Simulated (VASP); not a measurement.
# MgI2 (P-3m1) in VASP: a series of runs

MgI2 is run at these levels: PBE, PBE-based screened hybrid with 40 % exact exchange, PBE-based screened hybrid with 75 % exact exchange; tasks: single point.

All numbers are computed with VASP 6.6.1; they aren't measurements. Logs are shortened: lines on timing, memory, paths and dates and some standing lists are left out, and cuts for length are marked.

### 1 The cell of the first run

The structure is trigonal, space group P-3m1 (No. 164). The conventional cell has a = 4.157 Å, b = 4.157 Å, c = 6.876 Å, α = 90.00°, β = 90.00°, γ = 120.00°. Mg (site symmetry -3m) has 6 I at 2.92 Å within 3.8 Å. Within 3.8 Å of I (site symmetry 3m) lie 3 Mg at 2.92 Å.

### 2 Single point, PBE

Contents of INCAR:

```
SYSTEM = MgI2
PREC = Accurate
ENCUT = 520
EDIFF = 1E-6
ISMEAR = 0
SIGMA = 0.01
LREAL = .False.
LASPH = .True.
NELM = 80
ALGO = Normal
ISIF = 2
LWAVE = .False.
LCHARG = .False.
GGA = PE
NBANDS = 15
```

Contents of KPOINTS:

```
regular mesh
0
Gamma
  6 6 4
  0 0 0
```

Contents of POSCAR:

```
MgI2
1.0
    4.1566377955      0.0000000000      0.0000000000
   -2.0783188977      3.5997539252      0.0000000000
    0.0000000000      0.0000000000      6.8756120274
Mg I
1 2
Direct
    0.0000000000      0.0000000000      0.0000000000
    0.3333333333      0.6666666667      0.2425739793
    0.6666666667      0.3333333333      0.7574260207
```

Potentials or basis: VASP PAW PBE potentials, release 64 (Mg, I).

Command:

```sh
$ cat potpaw_PBE.64/Mg/POTCAR potpaw_PBE.64/I/POTCAR > POTCAR
$ mpirun -np 1 vasp_std > vasp.out
```

OUTCAR:

```text
SYSTEM = MgI2
   PREC = Accurate
   ENCUT = 520
   EDIFF = 1E-6
   ISMEAR = 0
   LREAL = .False.
   LASPH = .True.
   NELM = 80
   ISIF = 2
   GGA = PE

 ion  position               nearest neighbor table
   1  0.000  0.000  0.000-   2 2.92   3 2.92   2 2.92   3 2.92   3 2.92   2 2.92
   2  0.333  0.667  0.243-   1 2.92   1 2.92   1 2.92
   3  0.667  0.333  0.757-   1 2.92   1 2.92   1 2.92

  LATTYP: Found a hexagonal cell.
 ALAT       =     4.1566377955
 C/A-ratio  =     1.6541282560

  Lattice vectors:

 A1 = (   4.1566377955,   0.0000000000,   0.0000000000)
 A2 = (  -2.0783188977,   3.5997539252,   0.0000000000)
 A3 = (   0.0000000000,   0.0000000000,   6.8756120274)

Analysis of symmetry for initial positions (statically):
=====================================================================
 Subroutine PRICEL returns:
 Original cell was already a primitive cell.

 Routine SETGRP: Setting up the symmetry group for a
 hexagonal supercell.

 Subroutine GETGRP returns: Found 12 space group operations
 (whereof 12 operations were pure point group operations)
 out of a pool of 24 trial point group operations.

The static configuration has the point symmetry D_3d.

Analysis of symmetry for dynamics (positions and initial velocities):
=====================================================================
 Subroutine PRICEL returns:
 Original cell was already a primitive cell.

 Routine SETGRP: Setting up the symmetry group for a
 hexagonal supercell.

 Subroutine GETGRP returns: Found 12 space group operations
 (whereof 12 operations were pure point group operations)
 out of a pool of 24 trial point group operations.

The dynamic configuration has the point symmetry D_3d.

 Subroutine INISYM returns: Found 12 space group operations
 (whereof 12 operations are pure point group operations),
 and found     1 'primitive' translations

----------------------------------------------------------------------------------------

                                     Primitive cell

  volume of cell :     102.8789

  direct lattice vectors                    reciprocal lattice vectors
     4.156637796  0.000000000  0.000000000     0.240579057  0.138898383  0.000000000
    -2.078318898  3.599753925  0.000000000     0.000000000  0.277796766  0.000000000
     0.000000000  0.000000000  6.875612027     0.000000000  0.000000000  0.145441598

  length of vectors
     4.156637796  4.156637795  6.875612027     0.277796766  0.277796766  0.145441598

  position of ions in fractional coordinates (direct lattice)
     0.000000000  0.000000000  0.000000000
     0.333333333  0.666666667  0.242573979
     0.666666667  0.333333333  0.757426021

  ion indices of the primitive-cell ions
   primitive index   ion index
                 1           1
                 2           2
                 3           3

----------------------------------------------------------------------------------------

 KPOINTS: regular mesh

Automatic generation of k-mesh.
 Grid dimensions read from file:
 generate k-points for:    6    6    4

 Generating k-lattice:

  Cartesian coordinates                     Fractional coordinates (reciprocal lattice)
     0.040096509  0.023149731  0.000000000     0.166666667  0.000000000  0.000000000
     0.000000000  0.046299461  0.000000000     0.000000000  0.166666667  0.000000000
     0.000000000  0.000000000  0.036360399     0.000000000  0.000000000  0.250000000

  Length of vectors
     0.046299461  0.046299461  0.036360399

  Shift w.r.t. Gamma in fractional coordinates (k-lattice)
     0.000000000  0.000000000  0.000000000

 Subroutine IBZKPT returns following result:
 ===========================================

 Found     24 irreducible k-points:

 Following reciprocal coordinates:
            Coordinates               Weight
  0.000000  0.000000  0.000000      1.000000
  0.166667  0.000000  0.000000      6.000000
  0.333333  0.000000  0.000000      6.000000
  0.500000  0.000000  0.000000      3.000000
  0.166667  0.166667  0.000000      6.000000
  0.333333  0.166667  0.000000     12.000000
[... 16 lines left out ...]
  0.333333  0.166667  0.500000     12.000000
  0.333333  0.333333  0.500000      2.000000
   k-points           NKPTS =     24   k-points in BZ     NKDIM =     24   number of bands    NBANDS=     15
   number of dos      NEDOS =    301   number of ions     NIONS =      3
   total plane-waves  NPLWV =  55296
   dimension x,y,z NGX =    32 NGY =   32 NGZ =   54
   dimension x,y,z NGXF=    64 NGYF=   64 NGZF=  108
   ions per type =               1   2
   NGX,Y,Z   is equivalent  to a cutoff of  12.80, 12.80, 13.06 a.u.
   NGXF,Y,Z  is equivalent  to a cutoff of  25.60, 25.60, 26.11 a.u.
 SYSTEM =  MgI2
   PREC   = accura    normal or accurate (medium, high low for compatibility)
   ISTART =      0    job   : 0-new  1-cont  2-samecut
   ICHARG =      2    charge: 1-file 2-atom 10-const
   ISPIN  =      1    spin polarized calculation?
   LNONCOLLINEAR =      F non collinear calculations
   LSORBIT =      F    spin-orbit coupling
   LASPH  =      T    aspherical Exc in radial PAW
   ENCUT  =  520.0 eV  38.22 Ry    6.18 a.u.   7.73  7.73 12.78*2*pi/ulx,y,z
   NELM   =     80;   NELMIN=  2; NELMDL= -5     # of ELM steps
   EDIFF  = 0.1E-05   stopping-criterion for ELM
   LREAL  =      F    real-space projection
   EDIFFG = 0.1E-04   stopping-criterion for IOM
   NSW    =      0    number of steps for IOM
   IBRION =     -1    ionic relax: 0-MD 1-quasi-New 2-CG
   NFREE  =      0    steps in history (QN), initial steepest desc. (CG)
   ISIF   =      2    stress and relaxation
   ISYM   =      2    0-nonsym 1-usesym 2-fastsym
   POTIM  = 0.5000    time-step for ionic-motion
   TEBEG  =    0.0;   TEEND  =   0.0 temperature during run
   PSTRESS=    0.0 pullay stress
   NELECT =      16.0000    total number of electrons
   NUPDOWN=      -1.0000    fix difference up-down
   EMIN   =  10.00;   EMAX   =-10.00  energy-range for DOS
   EFERMI =   0.00;   METHOD = LEGACY
   ISMEAR =     0;   SIGMA  =   0.01  broadening in eV -4-tet -1-fermi 0-gaus
   EFERMI_NEDOS =   21; number of points for ismear=-14 and -15
   IALGO  =     38    algorithm
   IMIX   =      4    mixing-type and parameters
     AMIX     =   0.40;   BMIX     =  1.00
     AMIX_MAG =   1.60;   BMIX_MAG =  1.00
  volume/ion in A,a.u.               =      34.29       231.42
  Fermi-wavevector in a.u.,A,eV,Ry     =   0.880385  1.663687 10.545576  0.775078
  Thomas-Fermi vector in A             =   2.000738
   LORBIT       =      0    0 simple, 1 ext, 2 COOP (PROOUT), +10 PAW based schemes
   GGA     = PE    functional components
   LHFCALC =     F    Hartree Fock is set to
   AEXX    =    0.0000 exact exchange contribution
   IVDW    =     0    specifies the selected vdW correction
   LEPSILON=     F    determine dielectric tensor
   LRPA    =     F    only Hartree local field effects (RPA)
 non-spin polarized calculation
 Gauss-broadening in eV      SIGMA  =   0.01
  energy-cutoff  :      520.00
  volume of cell :      102.88
 maximum number of plane-waves:      2802
 NGX is ok and might be reduce to    32

 number of electron      16.0000001 magnetization

 Free energy of the ion-electron system (eV)
  ---------------------------------------------------
  ext. energy  EPLUGINS =         0.00000000
  ---------------------------------------------------
  free energy    TOTEN  =        -7.69819301 eV

  energy without entropy =       -7.69819301  energy(sigma->0) =       -7.69819301

 E-fermi :   2.3771     XC(G=0):  -8.2005

 val. band max:        2.2888422128   @ k =   0.0000   0.0000   0.0000
 cond. band min:       5.7984866933   @ k =   0.5000   0.0000   0.2500
 fundamental gap:      3.5096444805
 Fermi energy:         2.3771285901

 k-point     1 :       0.0000    0.0000    0.0000
  band No.  band energies     occupation
      1      -9.7834      2.00000
      2      -9.0767      2.00000
      3      -1.2448      2.00000
      4       1.8283      2.00000
      5       1.8283      2.00000
      6       2.2075      2.00000
      7       2.2075      2.00000
      8       2.2888      2.00000
      9       5.9671      0.00000
     10       7.0498      0.00000
     11       8.9681      0.00000
     12       8.9681      0.00000
     13       9.7571      0.00000
     14      10.4283      0.00000
     15      10.4283      0.00000

 k-point     2 :       0.1667    0.0000    0.0000
  band No.  band energies     occupation
      1      -9.6430      2.00000
      2      -9.0058      2.00000
      3      -1.0521      2.00000
      4       0.8439      2.00000
      5       1.3577      2.00000
      6       1.5194      2.00000
      7       2.1526      2.00000
      8       2.1892      2.00000
      9       6.8357      0.00000
     10       7.6780      0.00000
     11       8.4755      0.00000
     12       9.3304      0.00000
     13       9.4789      0.00000
     14      10.2808      0.00000
     15      10.8178      0.00000

 k-point     3 :       0.3333    0.0000    0.0000
  band No.  band energies     occupation
      1      -9.3080      2.00000
      2      -8.8818      2.00000
      3      -0.8836      2.00000
      4      -0.3049      2.00000
      5       0.3341      2.00000
      6       1.0807      2.00000
      7       1.8085      2.00000
      8       1.9421      2.00000
      9       6.3291      0.00000
     10       7.7440      0.00000
     11       8.2060      0.00000
     12       9.3612      0.00000
     13       9.8664      0.00000
     14      11.0126      0.00000
     15      11.3474      0.00000
[... 343 lines left out ...]
 k-point    23 :       0.3333    0.1667    0.5000
  band No.  band energies     occupation
      1      -9.0268      2.00000
      2      -8.9143      2.00000
      3      -1.1408      2.00000
      4      -0.6688      2.00000
      5       0.3472      2.00000
      6       0.7414      2.00000
      7       1.5772      2.00000
      8       1.7065      2.00000
      9       6.5571      0.00000
     10       7.8737      0.00000
     11       8.5347      0.00000
     12       9.1677      0.00000
     13       9.3851      0.00000
     14      10.5646      0.00000
     15      11.4876      0.00000

 k-point    24 :       0.3333    0.3333    0.5000
  band No.  band energies     occupation
      1      -8.9028      2.00000
      2      -8.9028      2.00000
      3      -0.8798      2.00000
      4      -0.4756      2.00000
      5      -0.4756      2.00000
      6       0.0772      2.00000
      7       1.7389      2.00000
      8       1.7389      2.00000
      9       7.0774      0.00000
     10       8.0507      0.00000
     11       8.0507      0.00000
     12       9.6240      0.00000
     13      10.5890      0.00000
     14      10.8563      0.00000
     15      11.0863      0.00000

------------------------ aborting loop because EDIFF is reached ----------------------------------------

  FORCE on cell =-STRESS in cart. coord.  units (eV):
  Direction    XX          YY          ZZ          XY          YZ          ZX
  --------------------------------------------------------------------------------------
  -------------------------------------------------------------------------------------
  Total        0.6488479      0.6488479      0.7818202      0.0000000      0.0000000     -0.0000000
  in kB       10.1047866     10.1047866     12.1756209      0.0000000      0.0000000     -0.0000000
  external PRESSURE =      10.7950647 kB  Pullay stress =       0.0000000 kB

 VOLUME and BASIS-vectors are now :
 -----------------------------------------------------------------------------
  energy-cutoff  :      520.00
  volume of cell :      102.88
      direct lattice vectors                 reciprocal lattice vectors
     4.156637796  0.000000000  0.000000000     0.240579057  0.138898383  0.000000000
    -2.078318898  3.599753925  0.000000000     0.000000000  0.277796766  0.000000000
     0.000000000  0.000000000  6.875612027     0.000000000  0.000000000  0.145441598

 POSITION                                       TOTAL-FORCE (eV/Angst)
 -----------------------------------------------------------------------------------
      0.00000      0.00000      0.00000         0.000000      0.000000      0.000000
     -0.00000      2.39984      1.66784        -0.000000     -0.000000      0.000815
      2.07832      1.19992      5.20777         0.000000      0.000000     -0.000815
 -----------------------------------------------------------------------------------
    total drift:                               -0.000000      0.000000     -0.000000

  FREE ENERGIE OF THE ION-ELECTRON SYSTEM (eV)
  ---------------------------------------------------
  free  energy   TOTEN  =        -7.6981930085 eV

  energy  without entropy=       -7.6981930085  energy(sigma->0) =       -7.69819301
```

Wall time 56 s (1 thread of AMD EPYC 7R43 (Zen 3), shared host); peak memory 0.19 GiB.

Results:

- Free energy: -7.6982 eV
- Pressure: 1.1 GPa
- Band gap on the k mesh: 3.51 eV (least direct gap 3.68 eV)

Caveat: spin-orbit coupling is left out, which moves the levels of the heavy elements; this functional lacks dispersion, which binds layers or chains, so the pressure and a relaxed spacing across them are unreliable. A hybrid or GW would open this gap; PBE tends to underestimate it.

### 3 Single point, PBE-based screened hybrid with 40 % exact exchange

POSCAR is that of step 2.

Contents of INCAR.step1:

```
SYSTEM = MgI2
PREC     = Accurate       ! precision mode
ENCUT    = 520            ! plane-wave cutoff, eV
EDIFF    = 1E-5           ! SCF threshold, eV
ISMEAR   = 0              ! smearing method
SIGMA    = 0.01           ! smearing width, eV
LREAL    = .FALSE.        ! projectors in reciprocal space
LASPH    = .TRUE.         ! aspherical terms in the spheres
NELM     = 100            ! most SCF steps
ALGO     = Normal         ! electronic algorithm
ISIF     = 2              ! what is computed and relaxed
LWAVE    = .TRUE.         ! write WAVECAR
GGA      = PE             ! functional
NBANDS   = 15             ! bands
```

Contents of INCAR.step2:

```
SYSTEM = MgI2
PREC     = Accurate       ! precision mode
ENCUT    = 520            ! plane-wave cutoff, eV
EDIFF    = 1E-6           ! SCF threshold, eV
ISMEAR   = 0              ! smearing method
SIGMA    = 0.01           ! smearing width, eV
LREAL    = .FALSE.        ! projectors in reciprocal space
LASPH    = .TRUE.         ! aspherical terms in the spheres
NELM     = 100            ! most SCF steps
ALGO     = Normal         ! electronic algorithm
ISIF     = 2              ! what is computed and relaxed
LWAVE    = .FALSE.        ! write WAVECAR
LCHARG   = .TRUE.         ! write CHGCAR
GGA      = PE             ! functional
LHFCALC  = .TRUE.         ! exact exchange
AEXX     = 0.4            ! exact-exchange fraction
HFSCREEN = 0.1            ! screening, 1/A
PRECFOCK = Normal       
LELF     = .TRUE.         ! ELF
LVHAR    = .TRUE.       
ISTART   = 1            
NBANDS   = 15             ! bands
```

Contents of KPOINTS:

```
regular mesh
0
G
  6 6 2
  0 0 0
```

Potentials or basis: VASP PAW PBE potentials, release 64 (Mg, I).

Command:

```sh
$ cat potpaw_PBE.64/Mg/POTCAR potpaw_PBE.64/I/POTCAR > POTCAR
$ cp INCAR.step1 INCAR
$ mpirun -np 1 vasp_std > vasp.out
$ cp INCAR.step2 INCAR
$ mpirun -np 1 vasp_std > vasp.out
```

OUTCAR:

```text
SYSTEM = MgI2
   PREC = Accurate
   ENCUT = 520
   EDIFF = 1E-6
   ISMEAR = 0
   LREAL = .FALSE.
   LASPH = .TRUE.
   NELM = 100
   ISIF = 2
   GGA = PE
   LHFCALC = .TRUE.
   AEXX = 0.4
   HFSCREEN = 0.1
   PRECFOCK = Normal
   ISTART = 1

 ion  position               nearest neighbor table
   1  0.000  0.000  0.000-   2 2.92   3 2.92   2 2.92   3 2.92   3 2.92   2 2.92
   2  0.333  0.667  0.243-   1 2.92   1 2.92   1 2.92
   3  0.667  0.333  0.757-   1 2.92   1 2.92   1 2.92

  LATTYP: Found a hexagonal cell.
 ALAT       =     4.1566377955
 C/A-ratio  =     1.6541282560

  Lattice vectors:

 A1 = (   4.1566377955,   0.0000000000,   0.0000000000)
 A2 = (  -2.0783188977,   3.5997539252,   0.0000000000)
 A3 = (   0.0000000000,   0.0000000000,   6.8756120274)

Analysis of symmetry for initial positions (statically):
=====================================================================
 Subroutine PRICEL returns:
 Original cell was already a primitive cell.

 Routine SETGRP: Setting up the symmetry group for a
 hexagonal supercell.
[... 179 lines left out ...]
      4       0.3915      2.00000
      5       0.3915      2.00000
      6       0.8233      2.00000
      7       0.8233      2.00000
      8       0.8825      2.00000
      9       6.7054      0.00000
     10       7.7375      0.00000
     11       9.8908      0.00000
     12       9.8908      0.00000
     13      10.6496      0.00000
     14      11.3667      0.00000
[... 221 lines left out ...]
      2     -11.8513      2.00000
      3      -2.6809      2.00000
      4      -2.2652      2.00000
      5      -2.2652      2.00000
      6      -1.6182      2.00000
      7       0.2664      2.00000
      8       0.2664      2.00000
      9       7.9446      0.00000
     10       8.8226      0.00000
     11       8.8226      0.00000
     12      10.4605      0.00000
     13      11.6192      0.00000
     14      11.8532      0.00000
     15      12.0649      0.00000

------------------------ aborting loop because EDIFF is reached ----------------------------------------

  FORCE on cell =-STRESS in cart. coord.  units (eV):
  Direction    XX          YY          ZZ          XY          YZ          ZX
  --------------------------------------------------------------------------------------
  -------------------------------------------------------------------------------------
  Total       -0.2050279     -0.2050279     -0.1292269     -0.0000000      0.0000000      0.0000000
  in kB       -3.1929871     -3.1929871     -2.0125054     -0.0000000      0.0000000      0.0000000
  external PRESSURE =      -2.7994932 kB  Pullay stress =       0.0000000 kB

 VOLUME and BASIS-vectors are now :
 -----------------------------------------------------------------------------
  energy-cutoff  :      520.00
  volume of cell :      102.88
      direct lattice vectors                 reciprocal lattice vectors
     4.156637796  0.000000000  0.000000000     0.240579057  0.138898383  0.000000000
    -2.078318898  3.599753925  0.000000000     0.000000000  0.277796766  0.000000000
     0.000000000  0.000000000  6.875612027     0.000000000  0.000000000  0.145441598

 POSITION                                       TOTAL-FORCE (eV/Angst)
 -----------------------------------------------------------------------------------
      0.00000      0.00000      0.00000        -0.000000      0.000000      0.000000
     -0.00000      2.39984      1.66784         0.000000     -0.000000     -0.210426
      2.07832      1.19992      5.20777        -0.000000      0.000000      0.210426
 -----------------------------------------------------------------------------------
    total drift:                               -0.000000      0.000000     -0.000025

  FREE ENERGIE OF THE ION-ELECTRON SYSTEM (eV)
  ---------------------------------------------------
  free  energy   TOTEN  =       -10.7238932976 eV

  energy  without entropy=      -10.7238932976  energy(sigma->0) =      -10.72389330
```

Wall time 35 min (1 thread of AMD EPYC 7R43 (Zen 3), shared host); peak memory 0.32 GiB.

Results:

* Free energy: -10.7239 eV
* Pressure: -0.3 GPa
* Largest force: 0.210 eV/Å
* Band gap on the k mesh: 5.62 eV (least direct gap 5.82 eV)

Forces in eV/Å, atoms in the order of the input:
```
Mg   0.000  0.000  0.000
I    0.000  0.000 -0.210
I    0.000  0.000  0.210
```

Stress tensor (GPa, compression positive):
```
-0.32  0.00  0.00
 0.00 -0.32  0.00
 0.00  0.00 -0.20
```

Levels at points of the mesh, in eV from the valence-band top:
```tsv
k point	band 5	band 6	band 7	band 8	band 9	band 10	band 11	band 12
(0.00, 0.00, 0.00)	-0.49	-0.06	-0.06	0.00	5.82	6.85	9.01	9.01
(0.50, 0.00, 0.00)	-2.12	-1.56	-1.00	-0.50	5.70	7.46	7.59	9.26
(0.00, 0.00, 0.50)	-0.38	-0.38	-0.18	-0.18	6.85	6.96	8.80	8.80
(0.50, 0.00, 0.50)	-1.37	-1.28	-0.90	-0.76	5.62	7.29	7.79	8.25
```

Caveat: the k points lie up to 0.46 Å⁻¹ apart; the PAW data sets were made with another functional, which shifts forces and pressure a little; spin-orbit coupling is left out, which moves the levels of the heavy elements. A k mesh can miss the band edges.

(Continued in part 2 of 2.)
